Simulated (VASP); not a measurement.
# SrTi2O4 (F-43m) in VASP: relaxation of cell and atoms with PBE

Aim: the relaxation of cell and atoms of SrTi2O4 with PBE.

Program: VASP 6.6.1. These are calculated values, not measurements. Logs are shortened: lines on timing, memory, paths and dates and some standing lists are left out, and cuts for length are marked.

### Step 1. The cell of the first run

The structure is cubic, space group F-43m (No. 216). The conventional cell has a = 7.411 Å, b = 7.411 Å, c = 7.411 Å, α = 90.00°, β = 90.00°, γ = 90.00°. Within 4.1 Å of Sr (site symmetry -43m) lie 12 O at 3.15 Å and 8 Ti at 3.21 Å. Ti (site symmetry -43m) has 12 O at 3.03 Å and 4 Sr at 3.21 Å and 6 Ti at 3.71 Å within 4.0 Å. Ti (site symmetry -43m) has 4 O at 1.95 Å within 2.6 Å. Within 2.6 Å of O (site symmetry 3m) lie 1 Ti at 1.95 Å and 3 O at 2.06 Å.

The cell was generated, and may not be a known phase.

### Step 2. Relaxation of cell and atoms, PBE, collinear spin

INCAR

```
SYSTEM = SrTi2O4
PREC     = Accurate       ! precision mode
ENCUT    = 1340           ! plane-wave cutoff, eV
EDIFF    = 1E-7           ! SCF threshold, eV
ISMEAR   = 0              ! smearing method
SIGMA    = 0.15           ! smearing width, eV
LREAL    = .False.        ! projectors in reciprocal space
LASPH    = .True.         ! aspherical terms in the spheres
NELM     = 200            ! most SCF steps
ALGO     = Normal         ! electronic algorithm
ISIF     = 3              ! what is computed and relaxed
LWAVE    = .False.        ! write WAVECAR
LCHARG   = .False.        ! write CHGCAR
ISPIN    = 2              ! spin polarisation
MAGMOM   = 0 1 1 0 0 0 0  ! initial moments
LORBIT   = 11             ! projections on sites
LMAXMIX  = 4              ! l up to which the mixer works
GGA      = PE             ! functional
IBRION   = 2              ! ionic algorithm
NSW      = 36             ! ionic steps
EDIFFG   = -0.08          ! ionic threshold
GGA_COMPAT= .False.      
NELMIN   = 4
```

KPOINTS

```
Automatic mesh
0
Gamma
  3 3 3
  0 0 0
```

POSCAR

```
SrTi2O4
1.0
    0.0000000000      3.7056213600      3.7056213600
    3.7056213600      0.0000000000      3.7056213600
    3.7056213600      3.7056213600      0.0000000000
Sr Ti O
1 2 4
Direct
    0.0000000000      0.0000000000      0.0000000000
    0.7500000000      0.7500000000      0.7500000000
    0.2500000000      0.2500000000      0.2500000000
    0.4015674400      0.4015674400      0.4015674400
    0.4015674400      0.4015674400      0.7952976900
    0.4015674400      0.7952976900      0.4015674400
    0.7952976900      0.4015674400      0.4015674400
```

Potentials or basis: VASP PAW PBE potentials, release 64 (Sr_sv, Ti_sv, O_h).

The run is started by

```console
$ cat potpaw_PBE.64/Sr_sv/POTCAR potpaw_PBE.64/Ti_sv/POTCAR potpaw_PBE.64/O_h/POTCAR > POTCAR
$ mpirun -np 1 vasp_std > vasp.out
```

OUTCAR:

```text
SYSTEM = SrTi2O4
   PREC = Accurate
   ENCUT = 1340
   EDIFF = 1E-7
   ISMEAR = 0
   LREAL = .False.
   LASPH = .True.
   NELM = 200
   ISIF = 3
   ISPIN = 2
   LORBIT = 11
   GGA = PE
   IBRION = 2
   NSW = 36
   EDIFFG = -0.08
   NELMIN = 4

 ion  position               nearest neighbor table
   1  0.000  0.000  0.000-   6 3.15   7 3.15   5 3.15   7 3.15   5 3.15   6 3.15   4 3.15   4 3.15
                             4 3.15   5 3.15   6 3.15   7 3.15   3 3.21   2 3.21   2 3.21   3 3.21
   2  0.750  0.750  0.750-   1 3.21   1 3.21   1 3.21   1 3.21
   3  0.250  0.250  0.250-   5 1.95   6 1.95   7 1.95   4 1.95   1 3.21   1 3.21   1 3.21   1 3.21

   4  0.402  0.402  0.402-   3 1.95   1 3.15   1 3.15   1 3.15
   5  0.402  0.402  0.795-   3 1.95   1 3.15   1 3.15   1 3.15
   6  0.402  0.795  0.402-   3 1.95   1 3.15   1 3.15   1 3.15
   7  0.795  0.402  0.402-   3 1.95   1 3.15   1 3.15   1 3.15

  LATTYP: Found a face centered cubic cell.
 ALAT       =     7.4112427200

  Lattice vectors:

 A1 = (   0.0000000000,   3.7056213600,   3.7056213600)
 A2 = (   3.7056213600,   0.0000000000,   3.7056213600)
 A3 = (   3.7056213600,   3.7056213600,   0.0000000000)

Analysis of symmetry for initial positions (statically):
=====================================================================
 Subroutine PRICEL returns:
 Original cell was already a primitive cell.

 Routine SETGRP: Setting up the symmetry group for a
 face centered cubic supercell.

 Subroutine GETGRP returns: Found 24 space group operations
 (whereof 24 operations were pure point group operations)
 out of a pool of 48 trial point group operations.

The static configuration has the point symmetry T_d .

Analysis of symmetry for dynamics (positions and initial velocities):
=====================================================================
 Subroutine PRICEL returns:
 Original cell was already a primitive cell.

 Routine SETGRP: Setting up the symmetry group for a
 face centered cubic supercell.

 Subroutine GETGRP returns: Found 24 space group operations
 (whereof 24 operations were pure point group operations)
 out of a pool of 48 trial point group operations.

The dynamic configuration has the point symmetry T_d .

Analysis of structural, dynamic, and magnetic symmetry:
=====================================================================
 Subroutine PRICEL returns:
 Original cell was already a primitive cell.

 Routine SETGRP: Setting up the symmetry group for a
 face centered cubic supercell.

 Subroutine GETGRP returns: Found 24 space group operations
 (whereof 24 operations were pure point group operations)
 out of a pool of 48 trial point group operations.

The overall configuration has the point symmetry T_d .

 Subroutine INISYM returns: Found 24 space group operations
 (whereof 24 operations are pure point group operations),
 and found     1 'primitive' translations

----------------------------------------------------------------------------------------

                                     Primitive cell

  volume of cell :     101.7684

  direct lattice vectors                    reciprocal lattice vectors
     0.000000000  3.705621360  3.705621360    -0.134930138  0.134930138  0.134930138
     3.705621360  0.000000000  3.705621360     0.134930138 -0.134930138  0.134930138
     3.705621360  3.705621360  0.000000000     0.134930138  0.134930138 -0.134930138

  length of vectors
     5.240539984  5.240539984  5.240539984     0.233705854  0.233705854  0.233705854

  position of ions in fractional coordinates (direct lattice)
     0.000000000  0.000000000  0.000000000
     0.750000000  0.750000000  0.750000000
     0.250000000  0.250000000  0.250000000
     0.401567440  0.401567440  0.401567440
     0.401567440  0.401567440  0.795297690
     0.401567440  0.795297690  0.401567440
     0.795297690  0.401567440  0.401567440

  ion indices of the primitive-cell ions
   primitive index   ion index
                 1           1
                 2           2
                 3           3
[... 24 lines left out ...]
     0.000000000  0.000000000  0.000000000

 Subroutine IBZKPT returns following result:
 ===========================================

 Found      4 irreducible k-points:

 Following reciprocal coordinates:
            Coordinates               Weight
  0.000000  0.000000  0.000000      1.000000
  0.333333  0.000000  0.000000      8.000000
  0.333333  0.333333  0.000000      6.000000
 -0.333333  0.333333  0.000000     12.000000
   k-points           NKPTS =      4   k-points in BZ     NKDIM =      4   number of bands    NBANDS=     35
   number of dos      NEDOS =    301   number of ions     NIONS =      7
   total plane-waves  NPLWV = 262144
   dimension x,y,z NGX =    64 NGY =   64 NGZ =   64
   dimension x,y,z NGXF=   128 NGYF=  128 NGZF=  128
   ions per type =               1   2   4
   NGX,Y,Z   is equivalent  to a cutoff of  20.30, 20.30, 20.30 a.u.
   NGXF,Y,Z  is equivalent  to a cutoff of  40.61, 40.61, 40.61 a.u.
 SYSTEM =  SrTi2O4
   PREC   = accura    normal or accurate (medium, high low for compatibility)
   ISTART =      0    job   : 0-new  1-cont  2-samecut
   ICHARG =      2    charge: 1-file 2-atom 10-const
   ISPIN  =      2    spin polarized calculation?
   LNONCOLLINEAR =      F non collinear calculations
   LSORBIT =      F    spin-orbit coupling
   LASPH  =      T    aspherical Exc in radial PAW
   ENCUT  = 1340.0 eV  98.49 Ry    9.92 a.u.  15.64 15.64 15.64*2*pi/ulx,y,z
   NELM   =    200;   NELMIN=  4; NELMDL= -5     # of ELM steps
   EDIFF  = 0.1E-06   stopping-criterion for ELM
   LREAL  =      F    real-space projection
   EDIFFG = -.8E-01   stopping-criterion for IOM
   NSW    =     36    number of steps for IOM
   IBRION =      2    ionic relax: 0-MD 1-quasi-New 2-CG
   NFREE  =      1    steps in history (QN), initial steepest desc. (CG)
   ISIF   =      3    stress and relaxation
   ISYM   =      2    0-nonsym 1-usesym 2-fastsym
   POTIM  = 0.5000    time-step for ionic-motion
   TEBEG  =    0.0;   TEEND  =   0.0 temperature during run
   PSTRESS=    0.0 pullay stress
   NELECT =      58.0000    total number of electrons
   NUPDOWN=      -1.0000    fix difference up-down
   EMIN   =  10.00;   EMAX   =-10.00  energy-range for DOS
   EFERMI =   0.00;   METHOD = LEGACY
   ISMEAR =     0;   SIGMA  =   0.15  broadening in eV -4-tet -1-fermi 0-gaus
   EFERMI_NEDOS =   21; number of points for ismear=-14 and -15
   IALGO  =     38    algorithm
   IMIX   =      4    mixing-type and parameters
     AMIX     =   0.40;   BMIX     =  1.00
     AMIX_MAG =   1.60;   BMIX_MAG =  1.00
  volume/ion in A,a.u.               =      14.54        98.11
  Fermi-wavevector in a.u.,A,eV,Ry     =   1.357312  2.564948 25.065969  1.842297
  Thomas-Fermi vector in A             =   2.484241
   LORBIT       =     11    0 simple, 1 ext, 2 COOP (PROOUT), +10 PAW based schemes
   GGA     = PE    functional components
   LHFCALC =     F    Hartree Fock is set to
   AEXX    =    0.0000 exact exchange contribution
   IVDW    =     0    specifies the selected vdW correction
   LEPSILON=     F    determine dielectric tensor
   LRPA    =     F    only Hartree local field effects (RPA)
 conjugate gradient relaxation of ions
 spin polarized calculation
 Gauss-broadening in eV      SIGMA  =   0.15
  energy-cutoff  :     1340.00
  volume of cell :      101.77
 maximum number of plane-waves:     11351
 NGX is ok and might be reduce to    64

--------------------------------------- Ionic step        1  -------------------------------------------

 number of electron      58.0000002 magnetization       1.9906341

 Free energy of the ion-electron system (eV)
  ---------------------------------------------------
  ext. energy  EPLUGINS =         0.00000000
  ---------------------------------------------------
  free energy    TOTEN  =       -41.95083155 eV

  energy without entropy =      -41.88441251  energy(sigma->0) =      -41.91762203

------------------------ aborting loop because EDIFF is reached ----------------------------------------

  FORCE on cell =-STRESS in cart. coord.  units (eV):
  Direction    XX          YY          ZZ          XY          YZ          ZX
  --------------------------------------------------------------------------------------
  -------------------------------------------------------------------------------------
  Total       -0.0065539     -0.0065539     -0.0065539     -0.0000000      0.0000000     -0.0000000
  in kB       -0.1031798     -0.1031798     -0.1031798     -0.0000000      0.0000000     -0.0000000
  external PRESSURE =      -0.1031798 kB  Pullay stress =       0.0000000 kB
[... 69 lines left out ...]
--------------------------------------- Ionic step        3  -------------------------------------------

 number of electron      58.0000002 magnetization       1.9999524

 E-fermi :   4.4175     XC(G=0): -10.3285

 val. band max:        4.3798872264   @ k =  -0.3333   0.3333   0.0000
 cond. band min:       4.4212484545   @ k =  -0.3333   0.3333   0.0000
 fundamental gap:      0.0413612281
 Fermi energy:         4.4174830362

 spin component 1

 k-point     1 :       0.0000    0.0000    0.0000
  band No.  band energies     occupation
      1     -53.6938      1.00000
      2     -50.4003      1.00000
      3     -31.1070      1.00000
      4     -29.9886      1.00000
      5     -29.9886      1.00000
      6     -29.9886      1.00000
[... 459 lines left out ...]
--------------------------------------- Ionic step        7  -------------------------------------------

 number of electron      57.9999999 magnetization       1.9997387

 Free energy of the ion-electron system (eV)
  ---------------------------------------------------
  ext. energy  EPLUGINS =         0.00000000
  ---------------------------------------------------
  free energy    TOTEN  =       -45.00969606 eV

  energy without entropy =      -44.92933754  energy(sigma->0) =      -44.96951680

 E-fermi :   3.3852     XC(G=0):  -9.7742

 val. band max:        3.3797678964   @ k =  -0.3333   0.3333   0.0000
 cond. band min:       3.4802322381   @ k =   0.3333   0.0000   0.0000
 fundamental gap:      0.1004643417
 Fermi energy:         3.3851926964

 spin component 1

 k-point     1 :       0.0000    0.0000    0.0000
  band No.  band energies     occupation
      1     -54.7204      1.00000
      2     -51.4409      1.00000
      3     -32.2793      1.00000
      4     -31.0153      1.00000
      5     -31.0153      1.00000
      6     -31.0153      1.00000
[... 330 lines left out ...]
  FREE ENERGIE OF THE ION-ELECTRON SYSTEM (eV)
  ---------------------------------------------------
  free  energy   TOTEN  =       -45.0096960639 eV

  energy  without entropy=      -44.9293375392  energy(sigma->0) =      -44.96951680

 reached required accuracy - stopping structural energy minimisation

 total charge

# of ion       s       p       d       tot
------------------------------------------
    1        2.008   5.748   0.180   7.936
    2        2.068   5.962   1.958   9.988
    3        2.317   6.353   2.268  10.939
    4        1.077   2.244   0.000   3.321
    5        1.077   2.244   0.000   3.321
    6        1.077   2.244   0.000   3.321
    7        1.077   2.244   0.000   3.321
--------------------------------------------------
tot         10.703  27.038   4.406  42.147

 magnetization (x)

# of ion       s       p       d       tot
------------------------------------------
    1        0.010   0.011   0.047   0.068
    2        0.028   0.013   1.764   1.805
    3       -0.000  -0.004   0.006   0.001
    4        0.000  -0.062   0.000  -0.062
    5        0.000  -0.062   0.000  -0.062
    6        0.000  -0.062   0.000  -0.062
    7        0.000  -0.062   0.000  -0.062
--------------------------------------------------
tot          0.040  -0.229   1.816   1.626
```

Wall time 15 min (1 thread of Intel Xeon 6975P-C (Granite Rapids), shared host); peak memory 0.88 GiB.

What came out:

```
Free energy                                           : -45.0097 eV
Relaxed volume                                        : 16.24 Å³/atom
Relaxed cell                                          : a = 5.438 Å, b = 5.438 Å, c = 5.438 Å, α = 60.00°, β = 60.00°, γ = 60.00°
Space group after relaxing (to 0.1 Å)                 : F-43m (No. 216)
Energy gained by relaxing                             : 437.0 meV/atom
Ionic steps                                           : 7
Pressure after relaxing                               : 0.2 GPa
Largest force after relaxing                          : 0.021 eV/Å
Band gap on the k mesh                                : zero (filled and empty bands overlap)
Net moment                                            : 2.00 μB per cell
Site moments                                          : Sr +0.07; Ti +1.80, +0.00; O -0.06 μB
Valence electrons inside the program's atomic spheres : Sr 7.94; Ti 9.99, 10.94; O 3.32
```

Forces in eV/Å, atoms in the order of the input:
```
Sr   0.000  0.000  0.000
Ti   0.000  0.000  0.000
Ti   0.000  0.000  0.000
O    0.012  0.012  0.012
O   -0.012 -0.012  0.012
O   -0.012  0.012 -0.012
O    0.012 -0.012 -0.012
```

The path:
```
step  energy change (eV)  largest force (eV/Å)  pressure (GPa)  volume (Å³)
   1              0.0000                7.0447           -0.01       101.77
   2             -0.0324                9.5955           31.30       101.75
   3             -2.7724                0.0435            8.31       101.76
   4             -3.0312                0.6653           -0.48       112.18
   5             -3.0315                0.6884           -0.74       112.59
   6             -3.0479                0.4774            0.92       114.38
   7             -3.0589                0.0207            0.23       113.68
```

Final structure:
```yaml
crystal:
  lattice:
    - [0.00000, 3.84492, 3.84492]
    - [3.84492, 0.00000, 3.84492]
    - [3.84492, 3.84492, 0.00000]
  atoms:
    - { symbol: Sr, position: [0.00000, 0.00000, 0.00000] }
    - { symbol: Ti, position: [0.75000, 0.75000, 0.75000] }
    - { symbol: Ti, position: [0.25000, 0.25000, 0.25000] }
    - { symbol: O, position: [0.38414, 0.38414, 0.38414] }
    - { symbol: O, position: [0.38414, 0.38414, 0.84757] }
    - { symbol: O, position: [0.38414, 0.84757, 0.38414] }
    - { symbol: O, position: [0.84757, 0.38414, 0.38414] }
```

Caveat: the k points lie up to 0.47 Å⁻¹ apart in the final cell; semilocal functionals often make such compounds metallic where correlation or magnetic order opens a gap, which also shifts bond lengths.

The gap in the log of VASP goes by the Fermi energy; the results here count the filled bands.